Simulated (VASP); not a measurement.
A run of VASP 6.6.1 is set up as follows.

The input INCAR:

```
  PREC = Accurate
  ENCUT = 520
  EDIFF = 1E-7
  ISMEAR = 0
  SIGMA = 0.03
  LREAL = False
  LASPH = True
  NELM = 80
  ALGO = Normal
  ISIF = 2
  LWAVE = False
  LCHARG = False
  GGA = CA
  NBANDS = 17
```

Contents of KPOINTS:

```
regular mesh
0
Gamma
  10 10 10
```

POSCAR

```
SnTe
1.0
    0.0000000000      3.2277083381      2.9002596661
    3.2277083381      0.0000000000      2.9002596661
    3.2277083381      3.2277083381      0.0000000000
Sn Te
1 1
Direct
    0.0272561802     -0.0272561802     -0.0272561802
    0.4746427810      0.5253572190      0.5253572190
```

Potentials or basis: VASP PAW LDA potentials, release 64 (Sn_d, Te).

The run is started by

```console
$ cat potpaw_LDA.64/Sn_d/POTCAR potpaw_LDA.64/Te/POTCAR > POTCAR
$ mpirun -np 1 vasp_std > vasp.out
```

Problem. What does it give for the largest force?

Solution. 0.276 eV/Å.

Problem. What does it give for the pressure?

Solution. 3.2 GPa.

Problem. What does it give for the band gap on the k mesh?

Solution. 0.05 eV (least direct gap 0.25 eV).

Stress tensor (GPa, compression positive):
```
-0.07  0.00  0.00
 0.00 -3.78  0.00
 0.00  0.00 13.49
```

Caveat: the cell differs from its parent crystal (atoms displaced along a vibrational mode, the cell strained); the stress differs along the axes, from -4 to 13 GPa; semilocal functionals underestimate gaps, and a narrow one can read as zero; spin-orbit coupling is left out, which moves the levels of the heavy elements. A k mesh can miss the band edges.

Timing: the LDA single point behind this (2 atoms in its input) took 70 s (wall time) on one MPI rank of Intel Xeon 6975P-C (Granite Rapids). The host was shared with other jobs.
